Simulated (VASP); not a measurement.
# NaCl: single point with PBE

The system is NaCl.

```xyz
2
Lattice="0.0000 2.8027 2.8027 2.8027 0.0000 2.8027 2.8027 2.8027 0.0000" Properties=species:S:1:pos:R:3 pbc="T T T"
Na    0.0000    0.0000    0.0000
Cl    2.8027    2.8027    2.8027
```

```
Program                : VASP 6.6.1
Task                   : single point
Functional             : PBE
Potentials or basis    : VASP PAW PBE potentials, release 64 (Na_pv, Cl)
Cutoff                 : 500 eV
k mesh                 : 6 × 6 × 6
Occupations            : gaussian, width 0.01 eV
Spin                   : no spin polarisation
Dipole correction      : no
Further INCAR settings : ALGO = Normal; EDIFF = 1e-06; NBANDS = 14
```

The pressure is 1.2 GPa. The band gap on the k mesh is 5.18 eV, direct.

Levels at points of the mesh, in eV from the valence-band top:
```csv
k point,band 4,band 5,band 6,band 7,band 8,band 9,band 10,band 11
"(0.00, 0.00, 0.00)",-12.70,0.00,0.00,0.00,5.18,11.14,11.14,11.14
"(0.50, 0.00, 0.00)",-12.35,-1.98,-0.27,-0.27,7.31,10.78,11.02,11.02
"(0.50, 0.50, 0.00)",-12.30,-1.71,-0.61,-0.61,7.59,8.06,11.45,14.94
```

Wall time 11 s on 1 thread of Intel(R) Xeon(R) Platinum 8488C (Sapphire Rapids), with other jobs on the host, peak memory 0.16 GiB.

Expect the measured gap to be larger: semilocal functionals such as PBE lack the derivative discontinuity.
